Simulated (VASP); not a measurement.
# CsTaSb2 (P6_3/mmc) in VASP: a series of runs

Runs on CsTaSb2. Level: PBE. Tasks: single point, relaxation of cell and atoms.

Everything below comes from runs of VASP 6.6.1. Logs are shortened: lines on timing, memory, paths and dates and some standing lists are left out, and cuts for length are marked.

### 1 The cell of the first run

The structure is hexagonal, space group P6_3/mmc (No. 194). Conventional cell: a = 4.007 Å, b = 4.007 Å, c = 18.398 Å, α = 90.00°, β = 90.00°, γ = 120.00°. Cs (site symmetry -6m2) has 6 Sb at 3.74 Å and 6 Cs at 4.01 Å within 4.9 Å. Within 3.8 Å of Ta (site symmetry -3m) lie 6 Sb at 2.85 Å. Sb (site symmetry 3m) has 3 Ta at 2.85 Å and 3 Cs at 3.74 Å within 3.8 Å.

### 2 Single point, PBE

INCAR reads:

```
PREC = Accurate
ENCUT = 520
EDIFF = 1E-6
ISMEAR = 0
SIGMA = 0.1
LREAL = F
LASPH = T
NELM = 100
ALGO = Normal
ISIF = 2
LWAVE = F
LCHARG = F
GGA = PE
NBANDS = 40
```

KPOINTS reads:

```
Automatic mesh
0
Gamma
  6 6 1
```

POSCAR reads:

```
CsTaSb2
1.0
    4.0065440183      0.0000000000      0.0000000000
   -2.0032720092      3.4697689012      0.0000000000
    0.0000000000      0.0000000000     18.3978268378
Cs Ta Sb
2 2 4
Direct
    0.3333333333      0.6666666667      0.7500000000
    0.6666666667      0.3333333333      0.2500000000
    0.0000000000      0.0000000000      0.5000000000
    0.0000000000      0.0000000000      0.0000000000
    0.3333333333      0.6666666667      0.4095122297
    0.6666666667      0.3333333333      0.9095122297
    0.6666666667      0.3333333333      0.5904877703
    0.3333333333      0.6666666667      0.0904877703
```

Potentials or basis: VASP PAW PBE potentials, release 64 (Cs_sv, Ta_pv, Sb).

The run is started by

```bash
$ cat potpaw_PBE.64/Cs_sv/POTCAR potpaw_PBE.64/Ta_pv/POTCAR potpaw_PBE.64/Sb/POTCAR > POTCAR
$ mpirun -np 1 vasp_std > vasp.out
```

OUTCAR:

```text
PREC = Accurate
   ENCUT = 520
   EDIFF = 1E-6
   ISMEAR = 0
   LREAL = F
   LASPH = T
   NELM = 100
   ISIF = 2
   GGA = PE

 ion  position               nearest neighbor table
   1  0.333  0.667  0.750-
   2  0.667  0.333  0.250-
   3  0.000  0.000  0.500-   5 2.85   7 2.85   7 2.85   5 2.85   7 2.85   5 2.85
   4  0.000  0.000  0.000-   6 2.85   8 2.85   6 2.85   8 2.85   6 2.85   8 2.85
   5  0.333  0.667  0.410-   3 2.85   3 2.85   3 2.85
   6  0.667  0.333  0.910-   4 2.85   4 2.85   4 2.85
   7  0.667  0.333  0.590-   3 2.85   3 2.85   3 2.85
   8  0.333  0.667  0.090-   4 2.85   4 2.85   4 2.85

  LATTYP: Found a hexagonal cell.
 ALAT       =     4.0065440183
 C/A-ratio  =     4.5919442676

  Lattice vectors:

 A1 = (   4.0065440183,   0.0000000000,   0.0000000000)
 A2 = (  -2.0032720092,   3.4697689012,   0.0000000000)
 A3 = (   0.0000000000,   0.0000000000,  18.3978268378)

Analysis of symmetry for initial positions (statically):
=====================================================================
 Subroutine PRICEL returns:
 Original cell was already a primitive cell.

 Routine SETGRP: Setting up the symmetry group for a
 hexagonal supercell.

 Subroutine GETGRP returns: Found 24 space group operations
 (whereof 12 operations were pure point group operations)
 out of a pool of 24 trial point group operations.

The static configuration has the point symmetry D_3d.
 The point group associated with its full space group is D_6h.

Analysis of symmetry for dynamics (positions and initial velocities):
=====================================================================
 Subroutine PRICEL returns:
 Original cell was already a primitive cell.

 Routine SETGRP: Setting up the symmetry group for a
 hexagonal supercell.

 Subroutine GETGRP returns: Found 24 space group operations
 (whereof 12 operations were pure point group operations)
 out of a pool of 24 trial point group operations.

The dynamic configuration has the point symmetry D_3d.
 The point group associated with its full space group is D_6h.

 Subroutine INISYM returns: Found 24 space group operations
 (whereof 12 operations are pure point group operations),
 and found     1 'primitive' translations

----------------------------------------------------------------------------------------

                                     Primitive cell

  volume of cell :     255.7626

  direct lattice vectors                    reciprocal lattice vectors
     4.006544018  0.000000000  0.000000000     0.249591667  0.144101816  0.000000000
    -2.003272009  3.469768901  0.000000000     0.000000000  0.288203632  0.000000000
     0.000000000  0.000000000 18.397826838     0.000000000  0.000000000  0.054354246

  length of vectors
     4.006544018  4.006544018 18.397826838     0.288203632  0.288203632  0.054354246

  position of ions in fractional coordinates (direct lattice)
     0.333333333  0.666666667  0.750000000
     0.666666667  0.333333333  0.250000000
     0.000000000  0.000000000  0.500000000
     0.000000000  0.000000000  0.000000000
     0.333333333  0.666666667  0.409512230
     0.666666667  0.333333333  0.909512230
     0.666666667  0.333333333  0.590487770
     0.333333333  0.666666667  0.090487770

  ion indices of the primitive-cell ions
   primitive index   ion index
                 1           1
                 2           2
                 3           3
                 4           4
                 5           5
                 6           6
                 7           7
                 8           8

----------------------------------------------------------------------------------------

 KPOINTS: Automatic mesh

Automatic generation of k-mesh.
 Grid dimensions read from file:
 generate k-points for:    6    6    1

 Generating k-lattice:

  Cartesian coordinates                     Fractional coordinates (reciprocal lattice)
     0.041598611  0.024016969  0.000000000     0.166666667 -0.000000000  0.000000000
     0.000000000  0.048033939  0.000000000     0.000000000  0.166666667  0.000000000
     0.000000000  0.000000000  0.054354246     0.000000000  0.000000000  1.000000000

  Length of vectors
     0.048033939  0.048033939  0.054354246

  Shift w.r.t. Gamma in fractional coordinates (k-lattice)
     0.000000000  0.000000000  0.000000000

 Subroutine IBZKPT returns following result:
 ===========================================

 Found      7 irreducible k-points:

 Following reciprocal coordinates:
            Coordinates               Weight
  0.000000  0.000000  0.000000      1.000000
  0.166667  0.000000  0.000000      6.000000
  0.333333 -0.000000  0.000000      6.000000
  0.500000 -0.000000  0.000000      3.000000
  0.166667  0.166667  0.000000      6.000000
  0.333333  0.166667  0.000000     12.000000
  0.333333  0.333333  0.000000      2.000000
   k-points           NKPTS =      7   k-points in BZ     NKDIM =      7   number of bands    NBANDS=     40
   number of dos      NEDOS =    301   number of ions     NIONS =      8
   total plane-waves  NPLWV = 126000
   dimension x,y,z NGX =    30 NGY =   30 NGZ =  140
   dimension x,y,z NGXF=    60 NGYF=   60 NGZF=  280
   ions per type =               2   2   4
   NGX,Y,Z   is equivalent  to a cutoff of  12.45, 12.45, 12.65 a.u.
   NGXF,Y,Z  is equivalent  to a cutoff of  24.90, 24.90, 25.30 a.u.
 SYSTEM =  unknown system
   PREC   = accura    normal or accurate (medium, high low for compatibility)
   ISTART =      0    job   : 0-new  1-cont  2-samecut
   ICHARG =      2    charge: 1-file 2-atom 10-const
   ISPIN  =      1    spin polarized calculation?
   LNONCOLLINEAR =      F non collinear calculations
   LSORBIT =      F    spin-orbit coupling
   LASPH  =      T    aspherical Exc in radial PAW
   ENCUT  =  520.0 eV  38.22 Ry    6.18 a.u.   7.45  7.45 34.21*2*pi/ulx,y,z
   NELM   =    100;   NELMIN=  2; NELMDL= -5     # of ELM steps
   EDIFF  = 0.1E-05   stopping-criterion for ELM
   LREAL  =      F    real-space projection
   EDIFFG = 0.1E-04   stopping-criterion for IOM
   NSW    =      0    number of steps for IOM
   IBRION =     -1    ionic relax: 0-MD 1-quasi-New 2-CG
   NFREE  =      0    steps in history (QN), initial steepest desc. (CG)
   ISIF   =      2    stress and relaxation
   ISYM   =      2    0-nonsym 1-usesym 2-fastsym
   POTIM  = 0.5000    time-step for ionic-motion
   TEBEG  =    0.0;   TEEND  =   0.0 temperature during run
   PSTRESS=    0.0 pullay stress
   NELECT =      60.0000    total number of electrons
   NUPDOWN=      -1.0000    fix difference up-down
   EMIN   =  10.00;   EMAX   =-10.00  energy-range for DOS
   EFERMI =   0.00;   METHOD = LEGACY
   ISMEAR =     0;   SIGMA  =   0.10  broadening in eV -4-tet -1-fermi 0-gaus
   EFERMI_NEDOS =   21; number of points for ismear=-14 and -15
   IALGO  =     38    algorithm
   IMIX   =      4    mixing-type and parameters
     AMIX     =   0.40;   BMIX     =  1.00
     AMIX_MAG =   1.60;   BMIX_MAG =  1.00
  volume/ion in A,a.u.               =      31.97       215.75
  Fermi-wavevector in a.u.,A,eV,Ry     =   1.009670  1.908000 13.870243  1.019434
  Thomas-Fermi vector in A             =   2.142613
   LORBIT       =      0    0 simple, 1 ext, 2 COOP (PROOUT), +10 PAW based schemes
   GGA     = PE    functional components
   LHFCALC =     F    Hartree Fock is set to
   AEXX    =    0.0000 exact exchange contribution
   IVDW    =     0    specifies the selected vdW correction
   LEPSILON=     F    determine dielectric tensor
   LRPA    =     F    only Hartree local field effects (RPA)
 non-spin polarized calculation
 Gauss-broadening in eV      SIGMA  =   0.10
  energy-cutoff  :      520.00
  volume of cell :      255.76
 maximum number of plane-waves:      6939
 NGX is ok and might be reduce to    30

 number of electron      60.0000000 magnetization

 Free energy of the ion-electron system (eV)
  ---------------------------------------------------
  ext. energy  EPLUGINS =         0.00000000
  ---------------------------------------------------
  free energy    TOTEN  =       -42.11139549 eV

  energy without entropy =      -42.08839854  energy(sigma->0) =      -42.09989701

 E-fermi :   4.8917     XC(G=0):  -9.4264

 val. band max:        4.8820547074   @ k =   0.5000  -0.0000   0.0000
 cond. band min:       4.9341563489   @ k =   0.3333  -0.0000   0.0000
 fundamental gap:      0.0521016415
 Fermi energy:         4.8917219261

 k-point     1 :       0.0000    0.0000    0.0000
  band No.  band energies     occupation
      1     -30.1138      2.00000
      2     -30.1138      2.00000
      3     -30.1138      2.00000
      4     -30.1138      2.00000
      5     -30.0465      2.00000
      6     -30.0465      2.00000
[... 32 lines left out ...]
     39       8.5779      0.00000
     40       8.5779      0.00000

 k-point     2 :       0.1667    0.0000    0.0000
  band No.  band energies     occupation
      1     -30.1232      2.00000
      2     -30.1232      2.00000
      3     -30.1160      2.00000
      4     -30.1160      2.00000
      5     -30.0444      2.00000
      6     -30.0444      2.00000
[... 32 lines left out ...]
     39       7.7505      0.00000
     40       8.3043      0.00000

 k-point     3 :       0.3333   -0.0000    0.0000
  band No.  band energies     occupation
      1     -30.1420      2.00000
      2     -30.1420      2.00000
      3     -30.1203      2.00000
      4     -30.1203      2.00000
      5     -30.0404      2.00000
      6     -30.0404      2.00000
[... 32 lines left out ...]
     39       7.9736      0.00000
     40       8.1396      0.00000

 k-point     4 :       0.5000   -0.0000    0.0000
  band No.  band energies     occupation
      1     -30.1514      2.00000
      2     -30.1513      2.00000
      3     -30.1225      2.00000
      4     -30.1225      2.00000
      5     -30.0384      2.00000
      6     -30.0384      2.00000
[... 32 lines left out ...]
     39       7.7753      0.00000
     40       7.7917      0.00000

 k-point     5 :       0.1667    0.1667    0.0000
  band No.  band energies     occupation
      1     -30.1355      2.00000
      2     -30.1355      2.00000
      3     -30.1211      2.00000
      4     -30.1211      2.00000
      5     -30.0414      2.00000
      6     -30.0414      2.00000
[... 32 lines left out ...]
     39       7.8915      0.00000
     40       8.0574      0.00000

 k-point     6 :       0.3333    0.1667    0.0000
  band No.  band energies     occupation
      1     -30.1465      2.00000
      2     -30.1465      2.00000
      3     -30.1274      2.00000
      4     -30.1274      2.00000
      5     -30.0384      2.00000
      6     -30.0384      2.00000
[... 32 lines left out ...]
     39       7.7436      0.00000
     40       7.7750      0.00000

 k-point     7 :       0.3333    0.3333    0.0000
  band No.  band energies     occupation
      1     -30.1398      2.00000
      2     -30.1398      2.00000
      3     -30.1398      2.00000
      4     -30.1398      2.00000
      5     -30.0374      2.00000
      6     -30.0374      2.00000
[... 32 lines left out ...]
     39       7.8520      0.00000
     40       8.3125      0.00000

------------------------ aborting loop because EDIFF is reached ----------------------------------------

  FORCE on cell =-STRESS in cart. coord.  units (eV):
  Direction    XX          YY          ZZ          XY          YZ          ZX
  --------------------------------------------------------------------------------------
  -------------------------------------------------------------------------------------
  Total        0.0171478      0.0171478      0.1427010     -0.0000000      0.0000000     -0.0000000
  in kB        0.1074192      0.1074192      0.8939241     -0.0000000      0.0000000     -0.0000000
  external PRESSURE =       0.3695875 kB  Pullay stress =       0.0000000 kB

 VOLUME and BASIS-vectors are now :
 -----------------------------------------------------------------------------
  energy-cutoff  :      520.00
  volume of cell :      255.76
      direct lattice vectors                 reciprocal lattice vectors
     4.006544018  0.000000000  0.000000000     0.249591667  0.144101816  0.000000000
    -2.003272009  3.469768901  0.000000000     0.000000000  0.288203632  0.000000000
     0.000000000  0.000000000 18.397826838     0.000000000  0.000000000  0.054354246

 POSITION                                       TOTAL-FORCE (eV/Angst)
 -----------------------------------------------------------------------------------
     -0.00000      2.31318     13.79837        -0.000000      0.000000      0.000000
      2.00327      1.15659      4.59946        -0.000000     -0.000000      0.000000
      0.00000      0.00000      9.19891         0.000000     -0.000000      0.000000
      0.00000      0.00000      0.00000         0.000000     -0.000000      0.000000
     -0.00000      2.31318      7.53414        -0.000000     -0.000000     -0.002363
      2.00327      1.15659     16.73305         0.000000      0.000000     -0.002363
      2.00327      1.15659     10.86369         0.000000      0.000000      0.002363
     -0.00000      2.31318      1.66478        -0.000000     -0.000000      0.002363
 -----------------------------------------------------------------------------------
    total drift:                                0.000000     -0.000000      0.000000

  FREE ENERGIE OF THE ION-ELECTRON SYSTEM (eV)
  ---------------------------------------------------
  free  energy   TOTEN  =       -42.1113954872 eV

  energy  without entropy=      -42.0883985383  energy(sigma->0) =      -42.09989701
```

Run time: 54 s. Hardware: 1 thread of Intel Xeon 6975P-C (Granite Rapids), shared host; peak memory 0.37 GiB.

What came out:

| Quantity | Value |
| --- | --- |
| Free energy | -42.1114 eV |
| Pressure | 0.0 GPa |
| Band gap on the k mesh | zero (bands 30 and 31 overlap by 0.53 eV) |

Forces on the atoms (eV/Å):
```
Cs   0.000  0.000  0.000
Cs   0.000  0.000  0.000
Ta   0.000  0.000  0.000
Ta   0.000  0.000  0.000
Sb   0.000  0.000 -0.002
Sb   0.000  0.000 -0.002
Sb   0.000  0.000  0.002
Sb   0.000  0.000  0.002
```

Caveat: spin-orbit coupling is left out, which moves the levels of the heavy elements.

(Part 1 of 2 ends here.)

The gap in the log of VASP goes by the Fermi energy; the results here count the filled bands.